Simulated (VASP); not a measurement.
# BeNiGeI3 (P1) in VASP: single point with PBE

Aim: the single point of BeNiGeI3 with PBE.

Everything below comes from runs of VASP 6.6.1. Logs are shortened: lines on timing, memory, paths and dates and some standing lists are left out, and cuts for length are marked.

### 1 The cell of the first run

The typed cell holds 6 atoms: a = 5.665 Å, b = 5.492 Å, c = 5.889 Å, α = 89.01°, β = 90.65°, γ = 90.62°.

### 2 Single point, PBE

POSCAR

```
BeNiGeI3
1.0
    5.6651720000     -0.0298940000     -0.0327340000
   -0.0298940000      5.4914930000      0.0490230000
   -0.0327340000      0.0490230000      5.8887570000
Ge Ni I Be
1 1 3 1
Direct
    0.9841320000      0.0138750000      0.9563400000
    0.4892920000      0.5334800000      0.5122880000
    0.5358120000      0.9751820000      0.0088920000
    0.9919810000      0.5021280000      0.0327320000
    0.9777870000      0.0327880000      0.5332890000
    0.5139750000      0.0343910000      0.4952800000
```

INCAR.step1

```
SYSTEM = BeNiGeI3
PREC     = Accurate       ! precision mode
ENCUT    = 520            ! plane-wave cutoff, eV
EDIFF    = 1E-6           ! SCF threshold, eV
ISMEAR   = 0              ! smearing method
SIGMA    = 0.0945         ! smearing width, eV
LREAL    = .FALSE.        ! projectors in reciprocal space
LASPH    = .TRUE.         ! aspherical terms in the spheres
NELM     = 120            ! most SCF steps
ALGO     = Normal         ! electronic algorithm
ISIF     = 2              ! what is computed and relaxed
LWAVE    = .FALSE.        ! write WAVECAR
LCHARG   = .TRUE.         ! write CHGCAR
LMAXMIX  = 4              ! l up to which the mixer works
GGA      = PE             ! functional
NBANDS   = 32             ! bands
GGA_COMPAT= .FALSE.      
NEDOS    = 2001           ! points of the DOS
LORBIT   = 11             ! projections on sites
```

KPOINTS.step1

```
Automatic mesh
0
Gamma
  3 4 3
  0.5 0.5 0
```

INCAR.step2

```
SYSTEM = BeNiGeI3
PREC     = Accurate       ! precision mode
ENCUT    = 520            ! plane-wave cutoff, eV
EDIFF    = 1E-6           ! SCF threshold, eV
ISMEAR   = -5             ! smearing method
SIGMA    = 0.0945         ! smearing width, eV
LREAL    = .FALSE.        ! projectors in reciprocal space
LASPH    = .TRUE.         ! aspherical terms in the spheres
NELM     = 120            ! most SCF steps
ALGO     = Normal         ! electronic algorithm
ISIF     = 2              ! what is computed and relaxed
LWAVE    = .FALSE.        ! write WAVECAR
LCHARG   = .FALSE.        ! write CHGCAR
LMAXMIX  = 4              ! l up to which the mixer works
GGA      = PE             ! functional
LORBIT   = 11             ! projections on sites
NBANDS   = 32             ! bands
NEDOS    = 1001           ! points of the DOS
ICHARG   = 11             ! starting density
GGA_COMPAT= .FALSE.
```

KPOINTS.step2

```
regular mesh
0
G
  5 6 5
  0 0 0
```

Potentials or basis: VASP PAW PBE potentials, release 64 (Ge_d, Ni, I, Be).

On the command line:

```
> cat potpaw_PBE.64/Ge_d/POTCAR potpaw_PBE.64/Ni/POTCAR potpaw_PBE.64/I/POTCAR potpaw_PBE.64/Be/POTCAR > POTCAR
> cp INCAR.step1 INCAR
> cp KPOINTS.step1 KPOINTS
> mpirun -np 1 vasp_std > vasp.out
> cp INCAR.step2 INCAR
> cp KPOINTS.step2 KPOINTS
> mpirun -np 1 vasp_std > vasp.out
```

OUTCAR:

```text
SYSTEM = BeNiGeI3
   PREC = Accurate
   ENCUT = 520
   EDIFF = 1E-6
   ISMEAR = -5
   LREAL = .FALSE.
   LASPH = .TRUE.
   NELM = 120
   ISIF = 2
   GGA = PE
   LORBIT = 11
   ICHARG = 11

 ion  position               nearest neighbor table
   1  0.984  0.014  0.956-   5 2.49   3 2.57   4 2.73   4 2.84   3 3.15
   2  0.489  0.533  0.512-
   3  0.536  0.975  0.009-   1 2.57   6 2.89   1 3.15
   4  0.992  0.502  0.033-   1 2.73   1 2.84
   5  0.978  0.033  0.533-   1 2.49   6 2.63
   6  0.514  0.034  0.495-   5 2.63   3 2.89

  LATTYP: Found a triclinic cell.
 ALAT       =     8.1214820779
 B/A-ratio  =     0.6762057864
 C/A-ratio  =     1.0004491059
 COS(alpha) =     0.0050144063
 COS(beta)  =     0.5232006356
 COS(gamma) =     0.6887361395

  Lattice vectors:

 A1 = (   0.0626280000,  -5.5405160000,  -5.9377800000)
 A2 = (   0.0298940000,  -5.4914930000,  -0.0490230000)
 A3 = (  -5.6324380000,  -0.0191290000,  -5.8560230000)

Analysis of symmetry for initial positions (statically):
=====================================================================
 Subroutine PRICEL returns:
 Original cell was already a primitive cell.

 Routine SETGRP: Setting up the symmetry group for a
 triclinic supercell.

 Subroutine GETGRP returns: Found  1 space group operations
 (whereof  1 operations were pure point group operations)
 out of a pool of  2 trial point group operations.

The static configuration has the point symmetry C_1 .

Analysis of symmetry for dynamics (positions and initial velocities):
=====================================================================
 Subroutine PRICEL returns:
 Original cell was already a primitive cell.

 Routine SETGRP: Setting up the symmetry group for a
 triclinic supercell.

 Subroutine GETGRP returns: Found  1 space group operations
 (whereof  1 operations were pure point group operations)
 out of a pool of  2 trial point group operations.

The dynamic configuration has the point symmetry C_1 .

 Subroutine INISYM returns: Found  1 space group operations
 (whereof  1 operations are pure point group operations),
 and found     1 'primitive' translations

----------------------------------------------------------------------------------------

                                     Primitive cell

  volume of cell :     183.1761

  direct lattice vectors                    reciprocal lattice vectors
     5.665172000 -0.029894000 -0.032734000     0.176527796  0.000952274  0.000973343
    -0.029894000  5.491493000  0.049023000     0.000952274  0.182118512 -0.001510815
    -0.032734000  0.049023000  5.888757000     0.000973343 -0.001510815  0.169833112

  length of vectors
     5.665345440  5.491793175  5.889052027     0.176533048  0.182127268  0.169842621

  position of ions in fractional coordinates (direct lattice)
     0.984132000  0.013875000  0.956340000
     0.489292000  0.533480000  0.512288000
     0.535812000  0.975182000  0.008892000
     0.991981000  0.502128000  0.032732000
     0.977787000  0.032788000  0.533289000
     0.513975000  0.034391000  0.495280000

  ion indices of the primitive-cell ions
   primitive index   ion index
                 1           1
                 2           2
                 3           3
                 4           4
                 5           5
                 6           6

----------------------------------------------------------------------------------------

 KPOINTS: regular mesh

Automatic generation of k-mesh.
 Grid dimensions read from file:
 generate k-points for:    5    6    5

 Generating k-lattice:

  Cartesian coordinates                     Fractional coordinates (reciprocal lattice)
     0.035305559  0.000190455  0.000194669     0.200000000  0.000000000  0.000000000
     0.000158712  0.030353085 -0.000251803    -0.000000000  0.166666667 -0.000000000
     0.000194669 -0.000302163  0.033966622     0.000000000  0.000000000  0.200000000

  Length of vectors
     0.035306610  0.030354545  0.033968524

  Shift w.r.t. Gamma in fractional coordinates (k-lattice)
     0.000000000  0.000000000  0.000000000

 TETIRR: Found    448 inequivalent tetrahedra from      900

 Subroutine IBZKPT returns following result:
 ===========================================

 Found     76 irreducible k-points:

 Following reciprocal coordinates:
            Coordinates               Weight
  0.000000  0.000000  0.000000      1.000000
  0.200000 -0.000000  0.000000      2.000000
  0.400000  0.000000  0.000000      2.000000
  0.000000  0.166667 -0.000000      2.000000
  0.200000  0.166667  0.000000      2.000000
  0.400000  0.166667  0.000000      2.000000
[... 16 lines left out ...]
  0.200000  0.166667  0.200000      2.000000
  0.400000  0.166667  0.200000      2.000000
 [... further k-points ...]
   k-points           NKPTS =     76   k-points in BZ     NKDIM =     76   number of bands    NBANDS=     32
   number of dos      NEDOS =   1001   number of ions     NIONS =      6
   total plane-waves  NPLWV =  84672
   dimension x,y,z NGX =    42 NGY =   42 NGZ =   48
   dimension x,y,z NGXF=    84 NGYF=   84 NGZF=   96
   ions per type =               1   1   3   1
   NGX,Y,Z   is equivalent  to a cutoff of  12.32, 12.71, 13.55 a.u.
   NGXF,Y,Z  is equivalent  to a cutoff of  24.65, 25.43, 27.10 a.u.
 SYSTEM =  BeNiGeI3
   PREC   = accura    normal or accurate (medium, high low for compatibility)
   ISTART =      0    job   : 0-new  1-cont  2-samecut
   ICHARG =     11    charge: 1-file 2-atom 10-const
   ISPIN  =      1    spin polarized calculation?
   LNONCOLLINEAR =      F non collinear calculations
   LSORBIT =      F    spin-orbit coupling
   LASPH  =      T    aspherical Exc in radial PAW
   ENCUT  =  520.0 eV  38.22 Ry    6.18 a.u.  10.53 10.21 10.95*2*pi/ulx,y,z
   NELM   =    120;   NELMIN=  2; NELMDL=  0     # of ELM steps
   EDIFF  = 0.1E-05   stopping-criterion for ELM
   LREAL  =      F    real-space projection
   EDIFFG = 0.1E-04   stopping-criterion for IOM
   NSW    =      0    number of steps for IOM
   IBRION =     -1    ionic relax: 0-MD 1-quasi-New 2-CG
   NFREE  =      0    steps in history (QN), initial steepest desc. (CG)
   ISIF   =      2    stress and relaxation
   ISYM   =      2    0-nonsym 1-usesym 2-fastsym
   POTIM  = 0.5000    time-step for ionic-motion
   TEBEG  =    0.0;   TEEND  =   0.0 temperature during run
   PSTRESS=    0.0 pullay stress
   NELECT =      47.0000    total number of electrons
   NUPDOWN=      -1.0000    fix difference up-down
   EMIN   =  10.00;   EMAX   =-10.00  energy-range for DOS
   EFERMI =   0.00;   METHOD = LEGACY
   ISMEAR =    -5;   SIGMA  =   0.09  broadening in eV -4-tet -1-fermi 0-gaus
   EFERMI_NEDOS =   21; number of points for ismear=-14 and -15
   IALGO  =     38    algorithm
   IMIX   =      4    mixing-type and parameters
     AMIX     =   0.40;   BMIX     =  1.00
     AMIX_MAG =   1.60;   BMIX_MAG =  1.00
  volume/ion in A,a.u.               =      30.53       206.02
  Fermi-wavevector in a.u.,A,eV,Ry     =   1.040282  1.965849 14.724052  1.082187
  Thomas-Fermi vector in A             =   2.174851
   LORBIT       =     11    0 simple, 1 ext, 2 COOP (PROOUT), +10 PAW based schemes
   GGA     = PE    functional components
   LHFCALC =     F    Hartree Fock is set to
   AEXX    =    0.0000 exact exchange contribution
   IVDW    =     0    specifies the selected vdW correction
   LEPSILON=     F    determine dielectric tensor
   LRPA    =     F    only Hartree local field effects (RPA)
 non-spin polarized calculation
 Fermi weights with tetrahedron method with Bloechl corrections
  energy-cutoff  :      520.00
  volume of cell :      183.18
 maximum number of plane-waves:      4952
 NGX is ok and might be reduce to    42

 number of electron      47.0000005 magnetization

 Free energy of the ion-electron system (eV)
  ---------------------------------------------------
  ext. energy  EPLUGINS =         0.00000000
  ---------------------------------------------------
  free energy    TOTEN  =       -13.69213391 eV

  energy without entropy =      -13.69213391  energy(sigma->0) =      -13.69213391

 E-fermi :   3.8972     XC(G=0):  -8.5835

 val. band max:        3.8997976664   @ k =  -0.4000   0.3333   0.2000
 cond. band min:       3.9018494391   @ k =   0.2000   0.5000   0.2000
 fundamental gap:      0.0020517727
 Fermi energy:         3.8972108909

 k-point     1 :       0.0000    0.0000    0.0000
  band No.  band energies     occupation
      1     -21.1551      2.00000
      2     -21.1268      2.00000
      3     -21.0981      2.00000
      4     -21.0970      2.00000
      5     -21.0787      2.00000
      6     -10.7732      2.00000
[... 24 lines left out ...]
     31       8.9562      0.00000
     32       9.3807      0.00000

 k-point     2 :       0.2000   -0.0000    0.0000
  band No.  band energies     occupation
      1     -21.1549      2.00000
      2     -21.1268      2.00000
      3     -21.0980      2.00000
      4     -21.0970      2.00000
      5     -21.0787      2.00000
      6     -10.7071      2.00000
[... 24 lines left out ...]
     31       8.7796      0.00000
     32       9.0354      0.00000

 k-point     3 :       0.4000    0.0000    0.0000
  band No.  band energies     occupation
      1     -21.1547      2.00000
      2     -21.1268      2.00000
      3     -21.0979      2.00000
      4     -21.0971      2.00000
      5     -21.0788      2.00000
      6     -10.5781      2.00000
[... 24 lines left out ...]
     31       8.1836      0.00000
     32       8.9402      0.00000

 k-point     4 :       0.0000    0.1667   -0.0000
  band No.  band energies     occupation
      1     -21.1550      2.00000
      2     -21.1267      2.00000
      3     -21.0979      2.00000
      4     -21.0970      2.00000
      5     -21.0787      2.00000
      6     -10.7350      2.00000
[... 654 lines left out ...]
     31       8.6840      0.00000
     32       9.1380      0.00000

 k-point    23 :       0.2000    0.1667    0.2000
  band No.  band energies     occupation
      1     -21.1548      2.00000
      2     -21.1268      2.00000
      3     -21.0979      2.00000
      4     -21.0970      2.00000
      5     -21.0788      2.00000
      6     -10.5965      2.00000
[... 24 lines left out ...]
     31       8.5659      0.00000
     32       9.1170      0.00000

 k-point    24 :       0.4000    0.1667    0.2000
  band No.  band energies     occupation
      1     -21.1546      2.00000
      2     -21.1268      2.00000
      3     -21.0978      2.00000
      4     -21.0970      2.00000
      5     -21.0788      2.00000
      6     -10.4788      2.00000
[... 24 lines left out ...]
     31       8.1683      0.00000
     32       8.5725      0.00000

 [... further k-points ...]

------------------------ aborting loop because EDIFF is reached ----------------------------------------

  FORCE on cell =-STRESS in cart. coord.  units (eV):
  Direction    XX          YY          ZZ          XY          YZ          ZX
  --------------------------------------------------------------------------------------
  -------------------------------------------------------------------------------------
  Total       10.8951873      5.9975649     11.1408873      0.0136109     -0.4229881      0.0218978
  in kB       95.2964211     52.4586181     97.4454734      0.1190496     -3.6997298      0.1915328
  external PRESSURE =      81.7335042 kB  Pullay stress =       0.0000000 kB

 VOLUME and BASIS-vectors are now :
 -----------------------------------------------------------------------------
  energy-cutoff  :      520.00
  volume of cell :      183.18
      direct lattice vectors                 reciprocal lattice vectors
     5.665172000 -0.029894000 -0.032734000     0.176527796  0.000952274  0.000973343
    -0.029894000  5.491493000  0.049023000     0.000952274  0.182118512 -0.001510815
    -0.032734000  0.049023000  5.888757000     0.000973343 -0.001510815  0.169833112

 POSITION                                       TOTAL-FORCE (eV/Angst)
 -----------------------------------------------------------------------------------
      5.54356      0.09366      5.60012         1.357804     -0.032776      1.870306
      2.73921      2.94009      3.02688        -0.037467      0.003293     -0.039501
      3.00602      5.33962      0.08263        -1.813741      0.035014      0.272738
      5.60366      2.72938      0.18490         0.316406      0.006809      0.176935
      5.52089      0.17697      3.11001         0.077218     -0.029034     -2.184380
      2.89452      0.19777      2.90145         0.099779      0.016694     -0.096099
 -----------------------------------------------------------------------------------
    total drift:                                0.028449      0.016417      0.005351

  FREE ENERGIE OF THE ION-ELECTRON SYSTEM (eV)
  ---------------------------------------------------
  free  energy   TOTEN  =       -13.6921339110 eV

  energy  without entropy=      -13.6921339110  energy(sigma->0) =      -13.69213391

 total charge

# of ion       s       p       d       tot
------------------------------------------
    1        1.319   0.906  10.059  12.284
    2        0.315   0.046   8.538   8.900
    3        1.530   2.704   0.041   4.275
    4        1.523   2.758   0.027   4.308
    5        1.530   2.724   0.047   4.301
    6        0.392   0.285   0.000   0.677
--------------------------------------------------
tot          6.610   9.422  18.712  34.744
```

It took 8.3 min on 1 thread of Intel Xeon 8481C, shared host; peak memory 0.6 GiB.

Results:

- Valence electrons inside the program's atomic spheres: Ge 12.28; Ni 8.90; I 4.28, 4.31, 4.30; Be 0.68

Caveat: the k points lie up to 0.37 Å⁻¹ apart; spin-orbit coupling is left out, which moves the levels of the heavy elements; an odd number of electrons without spin polarisation forces a metal; a magnetic or distorted state may lie lower; the run has no spin polarisation; semilocal functionals often make such compounds metallic where correlation or magnetic order opens a gap, which also shifts bond lengths. Spin polarisation is off, so any magnetic state and its effect on volume and gap are missing.
